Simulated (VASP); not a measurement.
A run of VASP 6.6.1:

INCAR

```
SYSTEM = CdF2
PREC = Accurate ; ENCUT = 600
EDIFF = 1E-6 ; ISMEAR = 0
SIGMA = 0.02 ; LREAL = .False.
LASPH = .True. ; NELM = 120
ALGO = Normal ; ISIF = 2
LWAVE = .False. ; LCHARG = .True.
GGA = PE ; LELF = .True.
LVHAR = .True. ; NBANDS = 20
GGA_COMPAT = .False.
```

Contents of KPOINTS:

```
Automatic mesh
0
Gamma
  8 8 8
  0 0 0
```

Contents of POSCAR:

```
CdF2
1.0
    0.0000000000      2.7036984000      2.7036984000
    2.7036984000      0.0000000000      2.7036984000
    2.7036984000      2.7036984000      0.0000000000
Cd F
1 2
Direct
    0.0000000000      0.0000000000      0.0000000000
    0.2500000000      0.2500000000      0.2500000000
    0.7500000000      0.7500000000      0.7500000000
```

Potentials or basis: VASP PAW PBE potentials, release 64 (Cd, F).

Launch:

```console
$ cat potpaw_PBE.64/Cd/POTCAR potpaw_PBE.64/F/POTCAR > POTCAR
$ mpirun -np 1 vasp_std > vasp.out
```

Hardware: 1 thread of Intel(R) Xeon(R) Platinum 8488C (Sapphire Rapids), with other jobs on the host.

**Question.** Estimate the wall time of this run.

**Answer.** It took 14 s on 1 thread of Intel(R) Xeon(R) Platinum 8488C (Sapphire Rapids) (shared host), peak memory 0.18 GiB. Counts: scf iterations 14, k points 29.
